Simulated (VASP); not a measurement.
A run of VASP 6.6.1:

Contents of INCAR:

```
ALGO     = Normal         # electronic algorithm
EDIFF    = 1E-7           # SCF threshold, eV
EDIFFG   = -0.04          # ionic threshold
ENCUT    = 500            # plane-wave cutoff, eV
GGA      = PE             # functional
GGA_COMPAT= F            
IBRION   = 2              # ionic algorithm
ISIF     = 3              # what is computed and relaxed
ISMEAR   = 0              # smearing method
LASPH    = T              # aspherical terms in the spheres
LCHARG   = F              # write CHGCAR
LMAXMIX  = 6              # l up to which the mixer works
LREAL    = F              # projectors in reciprocal space
LWAVE    = F              # write WAVECAR
NELM     = 200            # most SCF steps
NELMIN   = 4            
NSW      = 90             # ionic steps
PREC     = Accurate       # precision mode
SIGMA    = 0.1            # smearing width, eV
```

KPOINTS

```
k-points
0
Gamma
  6 6 2
```

File POSCAR:

```
SmTa3Cl2
1.0
    4.5627992734     -1.6191014805      0.0000000000
    4.5627992734      1.6191014805      0.0000000000
   -0.0196289224      0.0000000000      8.6390476415
Sm Ta Cl
1 3 2
Direct
    0.0000000000      0.0000000000      0.0000000000
    0.7206459349      0.7206459349      0.6348682132
    0.2793540651      0.2793540651      0.3651317868
    0.0000000000      0.0000000000      0.5000000000
    0.7173966850      0.7173966850      0.1432701294
    0.2826033150      0.2826033150      0.8567298706
```

Potentials or basis: VASP PAW PBE potentials, release 64 (Sm_3, Ta_pv, Cl), 4f in core.

Launch:

```console
$ cat potpaw_PBE.64/Sm_3/POTCAR potpaw_PBE.64/Ta_pv/POTCAR potpaw_PBE.64/Cl/POTCAR > POTCAR
$ mpirun -np 1 vasp_std > vasp.out
```

Hardware: 1 thread of Intel(R) Xeon(R) 6975P-C (Granite Rapids), on a shared host.

Problem. How long does it take, and how much memory?

Solution. Run time: 8.6 min on 1 thread of Intel(R) Xeon(R) 6975P-C (Granite Rapids) (shared host), peak memory 0.33 GiB. Counts: scf iterations 94, k points 26, ion steps 9.
